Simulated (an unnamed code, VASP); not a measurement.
Two plane-wave programs on Cu

The input INCAR:

```
SYSTEM = Cu
PREC     = Accurate       ! precision mode
ENCUT    = 820            ! plane-wave cutoff, eV
EDIFF    = 1E-6           ! SCF threshold, eV
ISMEAR   = 0              ! smearing method
SIGMA    = 0.15           ! smearing width, eV
LREAL    = .False.        ! projectors in reciprocal space
LASPH    = .True.         ! aspherical terms in the spheres
NELM     = 120            ! most SCF steps
ALGO     = Normal         ! electronic algorithm
ISIF     = 2              ! what is computed and relaxed
LWAVE    = .False.        ! write WAVECAR
LCHARG   = .True.         ! write CHGCAR
LELF     = .True.         ! ELF
LVHAR    = .True.       
NBANDS   = 16             ! bands
GGA_COMPAT= .False.
```

KPOINTS

```
Automatic mesh
0
Gamma
  24 24 24
  0 0 0
```

File POSCAR:

```
Cu
1.0
   -1.4366482622      1.4366482622      1.2708590527
    1.4366482622     -1.4366482622      1.2708590527
    1.4366482622      1.4366482622     -1.2708590527
Cu
1
Direct
    0.0000000000      0.0000000000      0.0000000000
```

Input for the unnamed code:

```yaml
crystal:
  lattice:
    - [-1.4366482622, 1.4366482622, 1.2708590527]
    - [1.4366482622, -1.4366482622, 1.2708590527]
    - [1.4366482622, 1.4366482622, -1.2708590527]
  atoms:
    - { symbol: Cu, position: [0.0, 0.0, 0.0] }
basis:
  ecutwfc: 520.0
kpoints:
  mp_grid: { grid: [24, 24, 24] }
hamiltonian:
  xc: lda
  pseudopotentials: { kind: paw, paw: { folder: soft_1 } }
scf:
  occupations: { method: gaussian, width: 0.15 }
output:
  forces: true
  stress: true
  eigenvalues: true
  write_density: true
  write_potential: true
  elf: true
  volumetric_format: npy
```

Alike in both runs: task single point; functional LDA; k mesh 24 × 24 × 24; occupations gaussian, width 0.15 eV; no spin polarisation.

|  | VASP | unnamed code |
| --- | --- | --- |
| version | VASP 6.6.1 | unnamed code |
| potentials or method | VASP PAW LDA potentials, release 64 (Cu_sv_GW) | scalar-relativistic, plane waves, PAW |
| plane-wave cutoff (eV) | 820 | 520 |
| valence electrons in the cell | 19 | 19 |

The unnamed code gave:

| Quantity | Value |
| --- | --- |
| gap on the k mesh at the Fermi level (eV) | none |
| pressure (GPa) | 8.8 |
| traceless stress, the component that is largest in VASP (GPa) | 1.71 |

Task: Which values does VASP return?

Result: gap on the k mesh at the Fermi level (eV): none; pressure (GPa): 8.1; traceless stress, the component that is largest in VASP (GPa): 1.74.

The unnamed code warns that its potentials were made for another functional, while VASP's fit it. LDA's correlation is that of Perdew and Zunger in VASP and of Perdew and Wang (1992) in the unnamed code. A gap of «none» marks a metal or a gap that the smearing closes.

Cost of the runs:

- unnamed code: 5.9 s of wall time on 1 thread of an AMD EPYC 9R45 (Zen 5), started by `dft run input.yaml --threads 1 --pin off --max-ram 2048MiB --backend cpu --events-out ev --progress --plain --runs-dir out`.

Each run was timed once on a host shared with other jobs, which can slow it. A time includes anything else that the run computed. The unnamed code was a development build.
